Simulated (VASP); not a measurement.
# Se (P3_221) in VASP: a series of runs

Se is run at these levels: LDA; tasks: electric field gradients.

Everything below comes from runs of VASP 6.6.1. Logs are shortened: lines on timing, memory, paths and dates and some standing lists are left out, and cuts for length are marked.

## (1) The cell of the first run

Symmetry: P3_221, No. 154, trigonal system. Conventional cell: a = 4.312 Å, b = 4.312 Å, c = 4.949 Å, α = 90.00°, β = 90.00°, γ = 120.00°. Within 3.1 Å of Se (site symmetry 2) lie 2 Se at 2.31 Å.

## (2) Electric field gradients, LDA (equal xx and yy strain of -1 %)

The input, INCAR:

```
PREC = Accurate
ENCUT = 400
EDIFF = 1E-8
ISMEAR = -1
SIGMA = 0.03
LREAL = False
LASPH = True
NELM = 120
ALGO = Normal
ISIF = 2
LWAVE = False
LCHARG = False
LEFG = True
NBANDS = 16
GGA_COMPAT = False
```

The input, KPOINTS:

```
Automatic mesh
0
Gamma
  8 8 6
```

The input, POSCAR:

```
Se
1.0
    4.3116179808      0.0000000000      0.0000000000
   -2.1558089904      3.7339707028      0.0000000000
    0.0000000000      0.0000000000      4.9494500000
Se
3
Direct
    0.2170000000      0.0000000000      0.1666666667
    0.0000000000      0.2170000000      0.8333333333
    0.7830000000      0.7830000000      0.5000000000
```

Potentials or basis: VASP PAW LDA potentials, release 64 (Se).

Run with:

```sh
> cat potpaw_LDA.64/Se/POTCAR > POTCAR
> mpirun -np 1 vasp_std > vasp.out
```

OUTCAR:

```text
PREC = Accurate
   ENCUT = 400
   EDIFF = 1E-8
   ISMEAR = -1
   LREAL = False
   LASPH = True
   NELM = 120
   ISIF = 2

 ion  position               nearest neighbor table
   1  0.217  0.000  0.167-   3 2.31   2 2.31
   2  0.000  0.217  0.833-   3 2.31   1 2.31
   3  0.783  0.783  0.500-   1 2.31   2 2.31

  LATTYP: Found a hexagonal cell.
 ALAT       =     4.3116179808
 C/A-ratio  =     1.1479333332

  Lattice vectors:

 A1 = (   4.3116179808,   0.0000000000,   0.0000000000)
 A2 = (  -2.1558089904,   3.7339707028,   0.0000000000)
 A3 = (   0.0000000000,   0.0000000000,   4.9494500000)

Analysis of symmetry for initial positions (statically):
=====================================================================
 Subroutine PRICEL returns:
 Original cell was already a primitive cell.

 Routine SETGRP: Setting up the symmetry group for a
 hexagonal supercell.

 Subroutine GETGRP returns: Found  6 space group operations
 (whereof  2 operations were pure point group operations)
 out of a pool of 24 trial point group operations.

The static configuration has the point symmetry C_2 .
 The point group associated with its full space group is D_3 .

Analysis of symmetry for dynamics (positions and initial velocities):
=====================================================================
 Subroutine PRICEL returns:
 Original cell was already a primitive cell.

 Routine SETGRP: Setting up the symmetry group for a
 hexagonal supercell.

 Subroutine GETGRP returns: Found  6 space group operations
 (whereof  2 operations were pure point group operations)
 out of a pool of 24 trial point group operations.

The dynamic configuration has the point symmetry C_2 .
 The point group associated with its full space group is D_3 .

 Subroutine INISYM returns: Found  6 space group operations
 (whereof  2 operations are pure point group operations),
 and found     1 'primitive' translations

----------------------------------------------------------------------------------------

                                     Primitive cell

  volume of cell :      79.6834

  direct lattice vectors                    reciprocal lattice vectors
     4.311617981  0.000000000  0.000000000     0.231931494  0.133905711  0.000000000
    -2.155808990  3.733970703  0.000000000     0.000000000  0.267811421  0.000000000
     0.000000000  0.000000000  4.949450000     0.000000000  0.000000000  0.202042651

  length of vectors
     4.311617981  4.311617981  4.949450000     0.267811421  0.267811421  0.202042651

  position of ions in fractional coordinates (direct lattice)
     0.217000000  0.000000000  0.166666667
     0.000000000  0.217000000  0.833333333
     0.783000000  0.783000000  0.500000000

  ion indices of the primitive-cell ions
   primitive index   ion index
                 1           1
                 2           2
                 3           3

----------------------------------------------------------------------------------------

 KPOINTS: Automatic mesh

Automatic generation of k-mesh.
 Grid dimensions read from file:
 generate k-points for:    8    8    6

 Generating k-lattice:

  Cartesian coordinates                     Fractional coordinates (reciprocal lattice)
     0.028991437  0.016738214  0.000000000     0.125000000  0.000000000  0.000000000
     0.000000000  0.033476428  0.000000000     0.000000000  0.125000000  0.000000000
     0.000000000  0.000000000  0.033673775     0.000000000  0.000000000  0.166666667

  Length of vectors
     0.033476428  0.033476428  0.033673775

  Shift w.r.t. Gamma in fractional coordinates (k-lattice)
     0.000000000  0.000000000  0.000000000

 Subroutine IBZKPT returns following result:
 ===========================================

 Found     50 irreducible k-points:

 Following reciprocal coordinates:
            Coordinates               Weight
  0.000000  0.000000  0.000000      1.000000
  0.125000 -0.000000  0.000000      6.000000
  0.250000 -0.000000  0.000000      6.000000
  0.375000 -0.000000  0.000000      6.000000
  0.500000 -0.000000  0.000000      3.000000
  0.125000  0.125000  0.000000      6.000000
[... 16 lines left out ...]
 -0.125000  0.500000  0.166667     12.000000
  0.250000  0.250000  0.166667     12.000000
 [... further k-points ...]
   k-points           NKPTS =     50   k-points in BZ     NKDIM =     50   number of bands    NBANDS=     16
   number of dos      NEDOS =    301   number of ions     NIONS =      3
   total plane-waves  NPLWV =  25088
   dimension x,y,z NGX =    28 NGY =   28 NGZ =   32
   dimension x,y,z NGXF=    56 NGYF=   56 NGZF=   64
   ions per type =               3
   NGX,Y,Z   is equivalent  to a cutoff of  10.80, 10.80, 10.75 a.u.
   NGXF,Y,Z  is equivalent  to a cutoff of  21.59, 21.59, 21.50 a.u.
 SYSTEM =  unknown system
   PREC   = accura    normal or accurate (medium, high low for compatibility)
   ISTART =      0    job   : 0-new  1-cont  2-samecut
   ICHARG =      2    charge: 1-file 2-atom 10-const
   ISPIN  =      1    spin polarized calculation?
   LNONCOLLINEAR =      F non collinear calculations
   LSORBIT =      F    spin-orbit coupling
   LASPH  =      T    aspherical Exc in radial PAW
   ENCUT  =  400.0 eV  29.40 Ry    5.42 a.u.   7.03  7.03  8.07*2*pi/ulx,y,z
   NELM   =    120;   NELMIN=  2; NELMDL= -5     # of ELM steps
   EDIFF  = 0.1E-07   stopping-criterion for ELM
   LREAL  =      F    real-space projection
   EDIFFG = 0.1E-06   stopping-criterion for IOM
   NSW    =      0    number of steps for IOM
   IBRION =     -1    ionic relax: 0-MD 1-quasi-New 2-CG
   NFREE  =      0    steps in history (QN), initial steepest desc. (CG)
   ISIF   =      2    stress and relaxation
   ISYM   =      2    0-nonsym 1-usesym 2-fastsym
   POTIM  = 0.5000    time-step for ionic-motion
   TEBEG  =    0.0;   TEEND  =   0.0 temperature during run
   PSTRESS=    0.0 pullay stress
   NELECT =      18.0000    total number of electrons
   NUPDOWN=      -1.0000    fix difference up-down
   EMIN   =  10.00;   EMAX   =-10.00  energy-range for DOS
   EFERMI =   0.00;   METHOD = LEGACY
   ISMEAR =    -1;   SIGMA  =   0.03  broadening in eV -4-tet -1-fermi 0-gaus
   EFERMI_NEDOS =   21; number of points for ismear=-14 and -15
   IALGO  =     38    algorithm
   IMIX   =      4    mixing-type and parameters
     AMIX     =   0.40;   BMIX     =  1.00
     AMIX_MAG =   1.60;   BMIX_MAG =  1.00
  volume/ion in A,a.u.               =      26.56       179.24
  Fermi-wavevector in a.u.,A,eV,Ry     =   0.997033  1.884120 13.525215  0.994075
  Thomas-Fermi vector in A             =   2.129162
   LORBIT       =      0    0 simple, 1 ext, 2 COOP (PROOUT), +10 PAW based schemes
   GGA     = CA    functional components
   LHFCALC =     F    Hartree Fock is set to
   AEXX    =    0.0000 exact exchange contribution
   IVDW    =     0    specifies the selected vdW correction
   LEPSILON=     F    determine dielectric tensor
   LRPA    =     F    only Hartree local field effects (RPA)
 non-spin polarized calculation
  energy-cutoff  :      400.00
  volume of cell :       79.68
 maximum number of plane-waves:      1464
   NGX = 15   NGY = 15   NGZ = 17

 number of electron      17.9999992 magnetization

 Free energy of the ion-electron system (eV)
  ---------------------------------------------------
  ext. energy  EPLUGINS =         0.00000000
  ---------------------------------------------------
  free energy    TOTEN  =       -12.24366797 eV

  energy without entropy =      -12.24366797  energy(sigma->0) =      -12.24366797

 E-fermi :   3.4300     XC(G=0):  -9.2660

 val. band max:        2.9479126378   @ k =   0.5000  -0.0000   0.5000
 cond. band min:       3.9183369719   @ k =   0.3750   0.2500   0.5000
 fundamental gap:      0.9704243341
 Fermi energy:         3.4299734852

 k-point     1 :       0.0000    0.0000    0.0000
  band No.  band energies     occupation
      1     -13.3669      2.00000
      2      -8.9838      2.00000
      3      -8.9838      2.00000
      4      -1.0830      2.00000
      5      -1.0830      2.00000
      6      -0.9256      2.00000
[... 8 lines left out ...]
     15       9.1013      0.00000
     16      11.2254      0.00000
[... 419 lines left out ...]
 k-point    24 :       0.2500    0.2500    0.1667
  band No.  band energies     occupation
      1     -12.7808      2.00000
      2     -10.1036      2.00000
      3      -8.3235      2.00000
      4      -2.5936      2.00000
      5      -2.3048      2.00000
      6      -0.5399      2.00000
[... 8 lines left out ...]
     15      11.5102      0.00000
     16      12.4713      0.00000

 [... further k-points ...]
[... 5 lines left out ...]
  --------------------------------------------------------------------------------------
  -------------------------------------------------------------------------------------
  Total        0.8577417      0.8577417      2.2481263      0.0000000      0.0000000      0.0000000
  in kB       17.2464209     17.2464209     45.2025740      0.0000000      0.0000000      0.0000000
  external PRESSURE =      26.5651386 kB  Pullay stress =       0.0000000 kB

 VOLUME and BASIS-vectors are now :
 -----------------------------------------------------------------------------
  energy-cutoff  :      400.00
  volume of cell :       79.68
      direct lattice vectors                 reciprocal lattice vectors
     4.311617981  0.000000000  0.000000000     0.231931494  0.133905711  0.000000000
    -2.155808990  3.733970703  0.000000000     0.000000000  0.267811421  0.000000000
     0.000000000  0.000000000  4.949450000     0.000000000  0.000000000  0.202042651

 POSITION                                       TOTAL-FORCE (eV/Angst)
 -----------------------------------------------------------------------------------
      0.93562      0.00000      0.82491         1.199682      0.000000      0.000000
     -0.46781      0.81027      4.12454        -0.599841      1.038955     -0.000000
      1.68800      2.92370      2.47472        -0.599841     -1.038955     -0.000000
 -----------------------------------------------------------------------------------
    total drift:                                0.000009      0.000016     -0.000000

  FREE ENERGIE OF THE ION-ELECTRON SYSTEM (eV)
  ---------------------------------------------------
  free  energy   TOTEN  =       -12.2436679732 eV

  energy  without entropy=      -12.2436679704  energy(sigma->0) =      -12.24366797

 Electric field gradients (V/A^2)
---------------------------------------------------------------------
 ion       V_xx      V_yy      V_zz      V_xy      V_xz      V_yz
---------------------------------------------------------------------
   1     143.977  -339.570   195.593    -0.000    -0.000  -305.231
   2    -218.683    23.090   195.593  -209.382   264.338   152.615
   3    -218.683    23.090   195.592   209.381  -264.338   152.615
---------------------------------------------------------------------

 Electric field gradients after diagonalization (V/A^2)
 (convention: |V_zz| > |V_xx| > |V_yy|)
----------------------------------------------------------------------
 ion       V_xx      V_yy      V_zz     asymmetry (V_yy - V_xx)/ V_zz
----------------------------------------------------------------------
   1     333.925   143.977  -477.902       0.397
   2     333.925   143.977  -477.902       0.397
   3     333.925   143.977  -477.901       0.397
----------------------------------------------------------------------

           NMR quadrupolar parameters

 Cq : quadrupolar parameter    Cq=e*Q*V_zz/h
 eta: asymmetry parameters     (V_yy - V_xx)/ V_zz
 Q  : nuclear electric quadrupole moment in mb (millibarn)
----------------------------------------------------------------------
 ion       Cq(MHz)       eta       Q (mb)
----------------------------------------------------------------------
   1      -1.156       0.397       1.000
   2      -1.156       0.397       1.000
   3      -1.156       0.397       1.000
----------------------------------------------------------------------
```

It took 50 s on 1 thread of Intel Xeon 8259CL, shared host; peak memory 0.16 GiB.

Results:

- Free energy: -12.2437 eV
- Pressure: 2.7 GPa
- Largest force: 1.200 eV/Å
- Band gap on the k mesh: 0.97 eV (least direct gap 1.01 eV)
- Largest electric field gradient by atom: Se -477.9 V/Å²

Forces in eV/Å, atoms in the order of the input:
```
Se   1.200  0.000  0.000
Se  -0.600  1.039  0.000
Se  -0.600 -1.039  0.000
```

Stress tensor (GPa, compression positive):
```
1.72 0.00 0.00
0.00 1.72 0.00
0.00 0.00 4.52
```

Electric field gradients, principal values (V/Å²):
```tsv
atom	least	middle	greatest (by size)
1 Se	143.977	333.925	-477.902
2 Se	143.977	333.925	-477.902
3 Se	143.977	333.925	-477.901
```

Caveat: the cell differs from its parent crystal (equal xx and yy strain of -1 %); without QUAD_EFG the Cq values of the log hold for a quadrupole moment of 1 mb, not for the nuclei; forces of over 1 eV/Å act on the atoms, so gaps and moduli don't describe the material at rest.

(Continued in part 2 of 2.)
